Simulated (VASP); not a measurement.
# CrO2 in VASP: notebook, part 2 of 2

VASP 6.6.1. Earlier steps stand in the parts before.

## (4) Single point, PBE, non-collinear spin, zero start, spin-orbit coupling

The input, INCAR:

```
SYSTEM = CrO2
  ALGO = Normal
  DIPOL = 0.5 0.5 0.312
  EDIFF = 1E-6
  ENCUT = 520
  GGA = PE
  GGA_COMPAT = .False.
  IDIPOL = 3
  ISIF = 2
  ISMEAR = 0
  LASPH = .True.
  LCHARG = .False.
  LDIPOL = .True.
  LMAXMIX = 4
  LNONCOLLINEAR = .True.
  LORBIT = 11
  LORBMOM = .True.
  LREAL = .False.
  LSORBIT = .True.
  LWAVE = .False.
  MAGMOM = 0 0 0 0 0 0 0 0 0
  NBANDS = 37
  NELM = 150
  PREC = Accurate
  SIGMA = 0.01
```

The input, KPOINTS:

```
k-points
0
Gamma
  9 9 1
  0 0 0
```

The input, POSCAR:

```
CrO2
1.0
    2.5992218032      0.0000000000      0.0000000000
   -1.2996109016      2.2509921116      0.0000000000
    0.0000000000      0.0000000000     28.8147732808
Cr O
1 2
Direct
    0.3333333333      0.6666666667      0.3123397818
    0.6666666667      0.3333333333      0.3520775642
    0.6666666667      0.3333333333      0.2726019994
```

Potentials or basis: VASP PAW PBE potentials, release 64 (Cr_pv, O).

Launch:

```console
> cat potpaw_PBE.64/Cr_pv/POTCAR potpaw_PBE.64/O/POTCAR > POTCAR
> mpirun -np 1 vasp_ncl > vasp.out
```

OUTCAR:

```text
SYSTEM = CrO2
   EDIFF = 1E-6
   ENCUT = 520
   GGA = PE
   ISIF = 2
   ISMEAR = 0
   LASPH = .True.
   LNONCOLLINEAR = .True.
   LORBIT = 11
   LREAL = .False.
   LSORBIT = .True.
   NELM = 150
   PREC = Accurate

 ion  position               nearest neighbor table
   1  0.333  0.667  0.312-   3 1.89   2 1.89   3 1.89   2 1.89   3 1.89   2 1.89
   2  0.667  0.333  0.352-   1 1.89   1 1.89   1 1.89
   3  0.667  0.333  0.273-   1 1.89   1 1.89   1 1.89

  LATTYP: Found a hexagonal cell.
 ALAT       =     2.5992218032
 C/A-ratio  =    11.0859231964

  Lattice vectors:

 A1 = (   2.5992218032,   0.0000000000,   0.0000000000)
 A2 = (  -1.2996109016,   2.2509921116,   0.0000000000)
 A3 = (   0.0000000000,   0.0000000000,  28.8147732808)

Analysis of symmetry for initial positions (statically):
=====================================================================
 Subroutine PRICEL returns:
 Original cell was already a primitive cell.

[... 1014 lines left out ...]
    -0.0000711     0.0000000    -0.0002907    -0.0000524    -0.0000711
     0.0000000    -0.0002907     0.0000000    -0.0002907     0.0000000
    -0.0000711    -0.0000524    -0.0002907     0.0000000    -0.0000711
    -0.0003318    -0.0000711     0.0000000    -0.0000711     0.0000000
 l=   3
     0.0000000     0.0000000     0.0000000     0.0000000     0.0000000     0.0000000     0.0000000
     0.0000000     0.0000000     0.0000000     0.0000000     0.0000000     0.0000000     0.0000000
     0.0000000     0.0000000     0.0000000     0.0000000     0.0000000     0.0000000     0.0000000
     0.0000000     0.0000000     0.0000000     0.0000000     0.0000000     0.0000000     0.0000000
[... 29 lines left out ...]
 l=   2
     0.0000000     0.0000000     0.0000000     0.0000000     0.0000000
     0.0000000     0.0000000     0.0000000     0.0000000     0.0000000
     0.0000000     0.0000000     0.0000000     0.0000000     0.0000000
     0.0000000     0.0000000     0.0000000     0.0000000     0.0000000
     0.0000000     0.0000000     0.0000000     0.0000000     0.0000000
 l=   3
     0.0000000     0.0000000     0.0000000     0.0000000     0.0000000     0.0000000     0.0000000
     0.0000000     0.0000000     0.0000000     0.0000000     0.0000000     0.0000000     0.0000000
     0.0000000     0.0000000     0.0000000     0.0000000     0.0000000     0.0000000     0.0000000
     0.0000000     0.0000000     0.0000000     0.0000000     0.0000000     0.0000000     0.0000000
     0.0000000     0.0000000     0.0000000     0.0000000     0.0000000     0.0000000     0.0000000
     0.0000000     0.0000000     0.0000000     0.0000000     0.0000000     0.0000000     0.0000000
     0.0000000     0.0000000     0.0000000     0.0000000     0.0000000     0.0000000     0.0000000

 total charge

# of ion       s       p       d       tot
------------------------------------------
    1        0.395   6.546   4.345  11.285
    2        1.599   3.379   0.000   4.978
    3        1.599   3.379   0.000   4.978
--------------------------------------------------
tot          3.594  13.303   4.345  21.241

 magnetization (x)

# of ion       s       p       d       tot
------------------------------------------
    1        0.000   0.000   0.000   0.000
    2       -0.000   0.000   0.000  -0.000
    3        0.000   0.000   0.000   0.000
--------------------------------------------------
tot         -0.000   0.000   0.000  -0.000

 magnetization (y)

# of ion       s       p       d       tot
------------------------------------------
    1       -0.000   0.000   0.000   0.000
    2        0.000   0.000   0.000   0.000
    3       -0.000   0.000   0.000  -0.000
--------------------------------------------------
tot         -0.000   0.000   0.000  -0.000

 magnetization (z)

# of ion       s       p       d       tot
------------------------------------------
    1        0.000   0.000   0.000   0.000
    2        0.000  -0.000   0.000  -0.000
    3        0.000  -0.000   0.000  -0.000
--------------------------------------------------
tot          0.000  -0.000   0.000  -0.000
```

OSZICAR:

```text
N       E                     dE             d eps       ncg     rms          rms(c)
DAV:   1     0.238285838977E+03    0.23829E+03   -0.12034E+04  1694   0.104E+03
DAV:   2     0.129668218255E+00   -0.23816E+03   -0.22099E+03  1781   0.300E+02
DAV:   3    -0.317263726782E+02   -0.31856E+02   -0.31340E+02  1733   0.115E+02
DAV:   4    -0.323370627002E+02   -0.61069E+00   -0.60932E+00  1631   0.179E+01
[... 18 lines left out ...]
DAV:  23    -0.246281125399E+02   -0.18880E-04   -0.11397E-06  1190   0.808E-03    0.237E-03
DAV:  24    -0.246281144244E+02   -0.18846E-05   -0.73642E-08  1020   0.158E-03    0.148E-03
DAV:  25    -0.246281178078E+02   -0.33834E-05   -0.11676E-07   992   0.135E-03    0.829E-04
DAV:  26    -0.246281188785E+02   -0.10707E-05   -0.23616E-08   923   0.145E-03    0.969E-04
DAV:  27    -0.246281194882E+02   -0.60966E-06   -0.10734E-08   948   0.105E-03
   1 F= -.24628119E+02 E0= -.24628119E+02  d E =-.226722-160  mag=     0.0000     0.0000     0.0000
```

stdout:

```text
POSCAR found type information on POSCAR CrO
 POSCAR found :  2 types and       3 ions
 scaLAPACK will be used
 LDA part: xc-table for (Slater+PW92), standard interpolation
 POSCAR, INCAR and KPOINTS ok, starting setup
 FFT: planning ... GRIDC
 FFT: planning ... GRID_SOFT
 FFT: planning ... GRID
 WAVECAR not read
 entering main loop
```

Run time: 8.3 min. Hardware: 1 thread of Intel Xeon Platinum 8259CL at 2.50GHz (Skylake/Cascade Lake), shared host; peak memory 0.7 GiB.

What came out:

```yaml
Free_energy: -24.6281 eV
Largest_force: 0.644 eV/Å
Net_moment: 0.00 μB per cell
Valence_electrons_inside_the_program's_atomic_spheres: Cr 11.29; O 4.98
```

Forces on the atoms (eV/Å):
```
Cr   0.000  0.000  0.000
O    0.000  0.000  0.644
O    0.000  0.000 -0.644
```

Moments on the atoms (μB; x, y, z):
```
Cr  0.00 0.00 0.00
O   0.00 0.00 0.00
O   0.00 0.00 0.00
```

## (5) Overview

| level | spin | gap on the mesh (eV) | largest force (eV/Å) |
| --- | --- | --- | --- |
| PBE | off | 0.40 | 0.64 |
| r2SCAN | off | 0.43 | 0.17 |
| PBE | non-collinear, zero start, SOC | - | 0.64 |

Alike in all rows: task single point; potentials or basis VASP PAW PBE potentials, release 64 (Cr_pv, O); cell as given; k mesh 9 × 9 × 1; cutoff (eV) 520; smearing gaussian 0.01 eV.

Caveats: the PAW data sets were made with another functional, which shifts forces and pressure a little (at least some runs).

Absolute energies hang on the potentials; compare differences alone.
